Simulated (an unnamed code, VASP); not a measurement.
**Sr4Nb3PO14 in VASP and in the unnamed code**

POSCAR

```
Sr4Nb3PO14
1.0
    4.0496242262      0.0000000000      0.0000000000
    0.0433626529      5.7370092540      0.0000000000
    2.0082575594      0.8819857287     13.3711868432
Sr Nb P O
4 3 1 14
Direct
    0.2936754732      0.0797876738      0.4195980356
    0.7121372543      0.5343255920      0.5919347931
    0.4818879622      0.4669189786      0.1025767078
    0.5371611739      0.9338909830      0.9189376972
    0.8589684643      0.5667502170      0.3173526378
    0.1898653289     -0.0217921066      0.6786559072
    0.0558188282      0.4167585660      0.8760091939
    0.0067334580      0.0292918022      0.1324646343
    0.3857955300      1.0066869941      0.1200879184
    0.5466344371      0.3804963074      0.8948683790
    0.8750610017      0.7794593891      0.1791681504
    0.0845240430      0.0995361948      0.8204320173
    0.8128230045      0.8166116126      0.3920212129
    0.2058093173      0.2559957583      0.6011958303
    0.2173050850      0.7887957483      0.5681951143
    0.7860169748      0.3371422149      0.4224242184
    0.9411967848      0.1080189070      0.0235303198
    0.0090333592      0.6151752881      0.9825464489
    0.8936010390      0.2360625501      0.2010779976
    0.1094879029      0.6212877262      0.7665939651
    0.3456865184      0.5269005687      0.2947729076
    0.6508540596      0.9421440344      0.6955039132
```

Contents of INCAR.step1:

```
PREC = Accurate ; ENCUT = 520
ISMEAR = -1 ; SIGMA = 0.02
LREAL = Auto ; LASPH = T
NELM = 60 ; NBANDS = 101
GGA = PE ; ALGO = Normal
EDIFF = 1E-4 ; LWAVE = T
LCHARG = F ; KPAR = 4
```

Contents of INCAR.step2:

```
PREC = Accurate ; ENCUT = 520
EDIFF = 1E-8 ; ISMEAR = -1
SIGMA = 0.02 ; LREAL = Auto
LASPH = T ; NELM = 60
ALGO = Normal ; ISIF = 2
LWAVE = F ; LCHARG = F
METAGGA = R2SCAN ; LMIXTAU = T
LEFG = T ; NBANDS = 101
ISTART = 1 ; KPAR = 4
```

KPOINTS

```
Automatic mesh
0
Gamma
  6 4 2
```

Input for the unnamed code:

```yaml
crystal:
  lattice:
    - [4.0496242262, 0.0, 0.0]
    - [0.0433626529, 5.737009254, 0.0]
    - [2.0082575594, 0.8819857287, 13.3711868432]
  atoms:
    - { symbol: Sr, position: [0.2936754732, 0.0797876738, 0.4195980356] }
    - { symbol: Sr, position: [0.7121372543, 0.534325592, 0.5919347931] }
    - { symbol: Sr, position: [0.4818879622, 0.4669189786, 0.1025767078] }
    - { symbol: Sr, position: [0.5371611739, 0.933890983, 0.9189376972] }
    - { symbol: Nb, position: [0.8589684643, 0.566750217, 0.3173526378] }
    - { symbol: Nb, position: [0.1898653289, -0.0217921066, 0.6786559072] }
    - { symbol: Nb, position: [0.0558188282, 0.416758566, 0.8760091939] }
    - { symbol: P, position: [0.006733458, 0.0292918022, 0.1324646343] }
    - { symbol: O, position: [0.38579553, 1.0066869941, 0.1200879184] }
    - { symbol: O, position: [0.5466344371, 0.3804963074, 0.894868379] }
    - { symbol: O, position: [0.8750610017, 0.7794593891, 0.1791681504] }
    - { symbol: O, position: [0.084524043, 0.0995361948, 0.8204320173] }
    - { symbol: O, position: [0.8128230045, 0.8166116126, 0.3920212129] }
    - { symbol: O, position: [0.2058093173, 0.2559957583, 0.6011958303] }
    - { symbol: O, position: [0.217305085, 0.7887957483, 0.5681951143] }
    - { symbol: O, position: [0.7860169748, 0.3371422149, 0.4224242184] }
    - { symbol: O, position: [0.9411967848, 0.108018907, 0.0235303198] }
    - { symbol: O, position: [0.0090333592, 0.6151752881, 0.9825464489] }
    - { symbol: O, position: [0.893601039, 0.2360625501, 0.2010779976] }
    - { symbol: O, position: [0.1094879029, 0.6212877262, 0.7665939651] }
    - { symbol: O, position: [0.3456865184, 0.5269005687, 0.2947729076] }
    - { symbol: O, position: [0.6508540596, 0.9421440344, 0.6955039132] }
kpoints:
  mp_grid: { grid: [6, 4, 2] }
scf:
  occupations: { method: fermi_dirac, width: 0.02 }
hamiltonian:
  xc: r2scan
  pseudopotentials: { kind: paw }
output:
  forces: true
  stress: true
  populations: true
  efg:
    quadrupole_moments_barn: { Sr: 0.305, Nb: -0.32, O: -0.02558 }
    contact_densities: true
```

Alike in both runs: task electric field gradients; functional r2SCAN; k mesh 6 × 4 × 2; occupations fermi-dirac, width 0.02 eV; no spin polarisation.

```csv
,VASP,unnamed code
version,VASP 6.6.1,unnamed code
potentials or method,"VASP PAW PBE potentials, release 64 (Sr_sv, Nb_sv, P, O)","plane-wave PAW, scalar-relativistic"
plane-wave cutoff (eV),520,500
valence electrons in the cell,168,168
```

|  | VASP | unnamed code | unnamed code less VASP |
| --- | --- | --- | --- |
| gap on the k mesh at the Fermi level (eV) | 2.93 | 2.94 | +0.008 |
| pressure (GPa) | -4.1 | -4.2 | -0.10 |
| traceless stress, the component that is largest in VASP (GPa) | 0.57 | 0.57 | -0.001 |
| rms of the force components (eV/Å) | 0.186 | 0.173 | -0.0130 |
| size of Vzz on the site where it differs most (V/Å²) | 22.1 | 24.4 | +2.31 |

VASP's potentials were made for PBE, not for r2SCAN. Atom by atom the forces differ by 0.030 eV/Å (rms over components). The functional is the same, so the differences come from potentials, cutoffs and numerics.

Run times:

|  | VASP | unnamed code |
| --- | --- | --- |
| wall time | not given | 5.2 min |
| run on | 4 cores (one MPI rank each) | 2 threads |
| processor | Intel Xeon 6975P-C (Granite Rapids) | Intel Xeon at 2.5 GHz (Skylake/Cascade Lake) |
| launch command | `mpirun -np 4 vasp_std > vasp.out` | `dft run input.yaml --threads 2 --pin off --max-ram 5120MiB --backend cpu --events-out ev --progress --plain --runs-dir out` |

Each run was timed once on a host shared with other jobs, which can slow it. A run may also have computed things that aren't shown. The unnamed code was a development build. These times show the scale of the cost.
